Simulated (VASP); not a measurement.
Write the native input for VASP 6.6.1 that does the following.

```
Task                   : relaxation of cell and atoms
Functional             : PBEsol
Potentials or basis    : VASP PAW PBE potentials, release 64 (Cd, S)
Cutoff                 : 600 eV
k mesh                 : 9 × 9 × 4
Occupations            : gaussian, width 0.02 eV
Spin                   : no spin polarisation
Dipole correction      : no
Further INCAR settings : ALGO = Normal; EDIFF = 1e-06; IBRION = 2; EDIFFG = -0.005; NSW = 100; ISIF = 3
```

The structure of CdS lies in POSCAR:

```
CdS
1.0
    4.1500000000      0.0000000000      0.0000000000
   -2.0750000000      3.5940054257      0.0000000000
    0.0000000000      0.0000000000      6.7370000000
Cd S
2 2
Direct
    0.3333333333      0.6666666667      0.0000000000
    0.6666666667      0.3333333333      0.5000000000
    0.3333333333      0.6666666667      0.3750000000
    0.6666666667      0.3333333333      0.8750000000
```

The input as run:

INCAR

```
ALGO     = Normal         # electronic algorithm
EDIFF    = 1E-6           # SCF threshold, eV
EDIFFG   = -0.005         # ionic threshold
ENCUT    = 600            # plane-wave cutoff, eV
GGA      = PS             # functional
IBRION   = 2              # ionic algorithm
ISIF     = 3              # what is computed and relaxed
ISMEAR   = 0              # smearing method
LASPH    = T              # aspherical terms in the spheres
LCHARG   = F              # write CHGCAR
LREAL    = F              # projectors in reciprocal space
LWAVE    = F              # write WAVECAR
NELM     = 80             # most SCF steps
NSW      = 100            # ionic steps
PREC     = Accurate       # precision mode
SIGMA    = 0.02           # smearing width, eV
```

KPOINTS

```
k-points
0
Gamma
  9 9 4
```

Potentials or basis: VASP PAW PBE potentials, release 64 (Cd, S).

Command:

```sh
$ cat potpaw_PBE.64/Cd/POTCAR potpaw_PBE.64/S/POTCAR > POTCAR
$ mpirun -np 1 vasp_std > vasp.out
```

Results of the run:

```json
{"Relaxed volume": "24.85 Å³/atom", "Relaxed cell": "a = 4.132 Å, b = 4.132 Å, c = 6.722 Å, α = 90.00°, β = 90.00°, γ = 120.00°", "Space group after relaxing (to 0.1 Å)": "P6_3mc (No. 186)", "Energy gained by relaxing": "0.8 meV/atom", "Ionic steps": "10", "Pressure after relaxing": "0.0 GPa", "Largest force after relaxing": "0.004 eV/Å", "Band gap on the k mesh": "1.08 eV"}
```

Caveat: the PAW data sets were made with another functional, which shifts forces and pressure a little.

Wall time 4.7 min on 1 thread of Intel(R) Xeon(R) Platinum 8488C (Sapphire Rapids) (shared host), peak memory 0.31 GiB.
